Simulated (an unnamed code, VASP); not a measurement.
## LaMg: VASP beside the unnamed code

POSCAR

```
LaMg
1.0
    3.8894090000      0.0000000000      0.0000000000
    0.0000000000      3.8894090000      0.0000000000
    0.0000000000      0.0000000000      3.8894090000
Mg La
1 1
Direct
    0.0000000000      0.0000000000      0.0000000000
    0.5000000000      0.5000000000      0.5000000000
```

The input INCAR.step1:

```
  ALGO = Normal
  EDIFF = 1E-5
  EDIFFG = -0.005
  ENCUT = 660
  GGA = PE
  GGA_COMPAT = F
  IBRION = 2
  ISIF = 3
  ISMEAR = -1
  ISPIN = 2
  LASPH = T
  LCHARG = F
  LMAXMIX = 6
  LREAL = F
  LWAVE = T
  MAGMOM = 0 0
  NELM = 200
  NELMIN = 4
  NSW = 100
  PREC = Accurate
  SIGMA = 0.1
```

The input INCAR.step2:

```
  ALGO = Normal
  EDIFF = 1E-7
  EDIFFG = -0.01
  ENCUT = 660
  GGA_COMPAT = F
  IBRION = 2
  ISIF = 3
  ISMEAR = -1
  ISPIN = 2
  ISTART = 1
  LASPH = T
  LCHARG = F
  LMAXMIX = 6
  LMIXTAU = T
  LORBIT = 11
  LREAL = F
  LWAVE = F
  MAGMOM = 0 0
  METAGGA = R2SCAN
  NELM = 200
  NELMIN = 4
  NSW = 60
  PREC = Accurate
  SIGMA = 0.1
```

KPOINTS

```
k-points
0
Gamma
  5 5 5
```

Input for the unnamed code:

```yaml
crystal:
  lattice:
    - [3.889409, 0.0, 0.0]
    - [0.0, 3.889409, 0.0]
    - [0.0, 0.0, 3.889409]
  atoms:
    - { symbol: Mg, position: [0.0, 0.0, 0.0] }
    - { symbol: La, position: [0.5, 0.5, 0.5] }
  symmetry: { tolerance: 0.0003 }
kpoints:
  mp_grid: { grid: [5, 5, 5], shift: [0, 0, 0] }
magnetization:
  spin_polarized: true
scf:
  occupations: { method: fermi_dirac }
  lower_state_search: standard
hamiltonian:
  pseudopotentials: { kind: paw }
  xc: r2scan
basis:
  ecutwfc: 500
output:
  forces: true
  stress: true
  eigenvalues: true
relax:
  max_steps: 40
  cell: {}
```

Alike in both runs: task relaxation of cell and atoms; functional r2SCAN; k mesh 5 × 5 × 5; collinear spin.

```csv
,VASP,unnamed code
version,VASP 6.6.1,unnamed code
potentials or method,"VASP PAW PBE potentials, release 64 (Mg, La)",PAW plane waves
plane-wave cutoff (eV),660,500
occupations,"fermi-dirac, width 0.1 eV",fermi-dirac
valence electrons in the cell,13,21
```

|  | VASP | unnamed code | unnamed code less VASP |
| --- | --- | --- | --- |
| gap on the k mesh at the Fermi level, each at its own relaxed structure (eV) | none | none | - |
| relaxed volume (Å³/atom) | 31.34 | 31.40 | +0.064 |
| relaxed length of the cell vector where the two differ most in proportion (Å) | 3.972 | 3.975 | +0.0027 |

VASP's potentials were made for PBE, not for r2SCAN. A gap of «none» marks a metal or a gap that the smearing closes. VASP's potentials hold 13 valence electrons a cell and the unnamed code's 21, so a difference there can come from the potentials and not from the codes. The unnamed code's warnings: end state compared, no starting moments.

Spin-orbit coupling is off throughout.
